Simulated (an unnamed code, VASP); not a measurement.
## Two plane-wave programs on Sr2Ga

```
CELL_PARAMETERS angstrom
3.83485 0.00000 0.00000
-1.91742 3.32107 0.00000
0.00000 0.00000 5.21267
ATOMIC_POSITIONS crystal
Sr 0.33333 0.66667 0.25000
Sr 0.66667 0.33333 0.75000
Ga 0.00000 0.00000 0.00000
```

Change from the starting cell: species swapped into the PtSe2 type (P-3m1, No. 164).

Alike in both runs: task single point; functional PBE; k mesh 6 × 6 × 4; occupations gaussian, width 0.1 eV; no spin polarisation.

```csv
,VASP,unnamed code
version,VASP 6.6.1,unnamed code
potentials or method,"VASP PAW PBE potentials, release 64 (Sr_sv, Ga_d)","scalar-relativistic, plane waves, PAW"
plane-wave cutoff (eV),520,420
valence electrons in the cell,33,33
```

```csv
,VASP,unnamed code,unnamed code less VASP
gap on the k mesh at the Fermi level (eV),none,none,-
rms of the force components (eV/Å),2.315,2.273,-0.0426
```

Atom by atom the forces differ by 0.043 eV/Å (rms over components). A gap of «none» marks a metal or a gap that the smearing closes.

Time and hardware:

|  | VASP | unnamed code |
| --- | --- | --- |
| wall time | not given | 1.7 s |
| run on | 1 core | 1 thread |
| processor | virtual AMD Turin | AMD EPYC 7B13 (Zen 3) |
| launch command | `mpirun -np 1 vasp_std > vasp.out` | `dft run input.yaml --threads 1 --pin off --max-ram 2560MiB --backend cpu --events-out ev --progress --plain --runs-dir out` |

Each run was timed once on a host shared with other jobs, which can slow it. A run may also have computed things that aren't shown. The unnamed code was a development build.
